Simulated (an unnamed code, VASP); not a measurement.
**TiTe in VASP and in the unnamed code**

INCAR

```
SYSTEM = TiTe
PREC = Accurate
ENCUT = 500
EDIFF = 1E-6
ISMEAR = -1
SIGMA = 0.05
LREAL = .False.
LASPH = .True.
NELM = 120
ALGO = Normal
ISIF = 2
LWAVE = .False.
LCHARG = .False.
GGA = PE
NBANDS = 16
GGA_COMPAT = .False.
```

The input KPOINTS:

```
Automatic mesh
0
Gamma
  7 7 7
  0 0 0
```

The input POSCAR:

```
TiTe
1.0
    3.6310931200      0.0000000000      0.0000000000
    0.0000000000      3.6310931200      0.0000000000
    0.0000000000      0.0000000000      3.6310931200
Ti Te
1 1
Direct
    0.0090640000      0.0019310000     -0.0025780000
    0.4885840000      0.5015950000      0.5002560000
```

The input input.yaml:

```yaml
crystal:
  lattice:
    - [3.63109312, 0.0, 0.0]
    - [0.0, 3.63109312, 0.0]
    - [0.0, 0.0, 3.63109312]
  atoms:
    - { symbol: Ti, position: [0.009064, 0.001931, -0.002578] }
    - { symbol: Te, position: [0.488584, 0.501595, 0.500256] }
hamiltonian:
  xc: pbe
  pseudopotentials: { kind: paw }
kpoints:
  mp_grid: { grid: [7, 7, 7] }
scf:
  occupations: { method: fermi_dirac, width: 0.05 }
output:
  forces: true
  stress: true
  eigenvalues: true
```

Change from the starting cell: atoms moved at random, drawn with an rms of 0.05 Å.

Alike in both runs: task single point; functional PBE; k mesh 7 × 7 × 7; occupations fermi-dirac, width 0.05 eV; no spin polarisation.

|  | VASP | unnamed code |
| --- | --- | --- |
| version | VASP 6.6.1 | unnamed code |
| potentials or method | VASP PAW PBE potentials, release 64 (Ti_sv, Te) | unnamed-code PAW |
| plane-wave cutoff (eV) | 500 | 420 |
| valence electrons in the cell | 18 | 28 |

The unnamed code gave:

* gap on the k mesh at the Fermi level (eV): none
* pressure (GPa): -11.0
* traceless stress, the component that is largest in VASP (GPa): 0.08
* rms of the force components (eV/Å): 0.003

Problem. Which values does VASP return?

Solution. gap on the k mesh at the Fermi level (eV): none; pressure (GPa): -10.9; traceless stress, the component that is largest in VASP (GPa): 0.08; rms of the force components (eV/Å): 0.004.

Atom by atom the forces differ by 0.001 eV/Å (rms over components). A gap of «none» marks a metal or a gap that the smearing closes. VASP's potentials hold 18 valence electrons a cell and the unnamed code's 28, so a difference there can come from the potentials and not from the codes.

Spin-orbit coupling is off throughout.

How long it took:

|  | VASP | unnamed code |
| --- | --- | --- |
| wall time | not given | 7 s |
| run on | 1 core | 2 threads |
| processor | Intel Xeon 8259CL | Arm Neoverse V1 |
| launch command | `mpirun -np 1 vasp_std > vasp.out` | `dft run input.yaml --threads 2 --pin off --max-ram 5632MiB --backend cpu --events-out ev --progress --plain --runs-dir out` |

Each run was timed once on a host shared with other jobs, which can slow it. A run may also have computed things that aren't shown. The unnamed code was a development build.
